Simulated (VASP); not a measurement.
## Zn: single point with LDA

The system is Zn.

```
Zn
1.0
     2.56695    0.00000    0.00000
    -1.28347    2.22304    0.00000
     0.00000    0.00000    9.53699
Zn
4
Direct
  0.00000 0.00000 0.00000
  0.00000 0.00000 0.50000
  0.33333 0.66667 0.25000
  0.66667 0.33333 0.75000
```

* Program: VASP 6.6.1
* Task: single point
* Functional: LDA
* Potentials or basis: VASP PAW LDA potentials, release 64 (Zn)
* Cutoff: 520 eV
* k mesh: 13 × 13 × 4
* Occupations: fermi-dirac, width 0.1 eV
* Spin: no spin polarisation
* Dipole correction: no
* Further INCAR settings: ALGO = Normal; EDIFF = 1e-07; NBANDS = 32

* Pressure: 0.7 GPa
* Band gap on the k mesh: zero (bands 24 and 25 overlap by 4.16 eV)

Stress tensor (GPa, compression positive):
```
0.80 0.00 0.00
0.00 0.80 0.00
0.00 0.00 0.46
```

Levels at points of the mesh, in eV from the Fermi level:
```tsv
k point	band 21	band 22	band 23	band 24	band 25	band 26	band 27	band 28
(0.00, 0.00, 0.00)	-7.40	-7.27	-7.27	-4.13	-2.94	4.99	4.99	14.62
(0.00, 0.00, 0.50)	-7.31	-7.31	-6.53	-6.53	0.39	0.39	10.24	10.24
```

Run time: 82 s on 1 thread of Intel(R) Xeon(R) Platinum 8259CL CPU @ 2.50GHz (Skylake/Cascade Lake) (shared host), peak memory 0.2 GiB.
